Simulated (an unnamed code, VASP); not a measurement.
**Ta3N in VASP and in the unnamed code**

INCAR

```
SYSTEM = Ta3N
PREC = Accurate
ENCUT = 520
EDIFF = 1E-6
ISMEAR = 0
SIGMA = 0.15
LREAL = .FALSE.
LASPH = .TRUE.
NELM = 100
ALGO = Normal
ISIF = 2
LWAVE = .FALSE.
LCHARG = .FALSE.
GGA = PS
NBANDS = 27
```

The input KPOINTS:

```
regular mesh
0
G
  18 18 8
  0 0 0
```

The input POSCAR:

```
Ta3N
1.0
    2.7604642176      0.0000000000      0.0000000000
   -1.3802321088      2.3906321387      0.0000000000
    0.0000000000      0.0000000000      7.4499251172
Ta N
3 1
Direct
    0.0000000000      0.0000000000      0.5000000000
    0.3333333333      0.6666666667      0.1725859884
    0.6666666667      0.3333333333      0.8274140116
    0.0000000000      0.0000000000      0.0000000000
```

Input for the unnamed code:

```yaml
crystal:
  lattice:
    - [2.7604642176, 0.0, 0.0]
    - [-1.3802321088, 2.3906321387, 0.0]
    - [0.0, 0.0, 7.4499251172]
  atoms:
    - { symbol: Ta, position: [0.0, 0.0, 0.5] }
    - { symbol: Ta, position: [0.3333333333, 0.6666666667, 0.1725859884] }
    - { symbol: Ta, position: [0.6666666667, 0.3333333333, 0.8274140116] }
    - { symbol: "N", position: [0.0, 0.0, 0.0] }
basis:
  ecutwfc: 420
kpoints:
  mp_grid: { grid: [18, 18, 8] }
hamiltonian:
  xc: pbesol
scf:
  occupations: { method: gaussian, width: 0.15 }
output:
  forces: true
  stress: true
  eigenvalues: true
  write_density: true
  write_potential: true
  elf: true
  volumetric_format: npy
```

Change from the starting cell: strain -0.080 along x and y, +0.000 along z, atoms carried along.

Alike in both runs: task single point; functional PBEsol; k mesh 18 × 18 × 8; occupations gaussian, width 0.15 eV; no spin polarisation.

|  | VASP | unnamed code |
| --- | --- | --- |
| version | VASP 6.6.1 | unnamed code |
| potentials or method | VASP PAW PBE potentials, release 64 (Ta_pv, N) | scalar-relativistic, plane waves, PAW |
| plane-wave cutoff (eV) | 520 | 420 |
| valence electrons in the cell | 38 | 44 |

The unnamed code gave:

```
gap on the k mesh at the Fermi level (eV)                     : none
pressure (GPa)                                                : 62.1
traceless stress, the component that is largest in VASP (GPa) : -12.48
rms of the force components (eV/Å)                            : 1.049
```

Which values does VASP return?

gap on the k mesh at the Fermi level (eV): none; pressure (GPa): 63.3; traceless stress, the component that is largest in VASP (GPa): -12.45; rms of the force components (eV/Å): 1.094.

VASP's potentials were made for PBE, not for PBEsol. Atom by atom the forces differ by 0.045 eV/Å (rms over components). A gap of «none» marks a metal or a gap that the smearing closes. Both programs put the cell under a high pressure, so it lies far from rest at this level. With one functional, cell and mesh, what is left measures potentials, basis and numerics. VASP's potentials hold 38 valence electrons a cell and the unnamed code's 44, so a difference there can come from the potentials and not from the codes.

Neither program's run includes spin-orbit coupling. Noted on VASP's run: the cell as given lies far from equilibrium.

Time and hardware:

|  | VASP | unnamed code |
| --- | --- | --- |
| wall time | not given | 17 s |
| run on | 1 core | 2 threads |
| processor | Intel Xeon Platinum 8559C (Emerald Rapids) | Intel Xeon at 2.7 GHz |
| launch command | `mpirun -np 1 vasp_std > vasp.out` | `dft run input.yaml --threads 2 --pin off --max-ram 5120MiB --backend cpu --events-out ev --progress --plain --runs-dir out` |

Each run was timed once on a shared host, so it is rough. A time includes anything else that the run computed. The unnamed code was a development build.
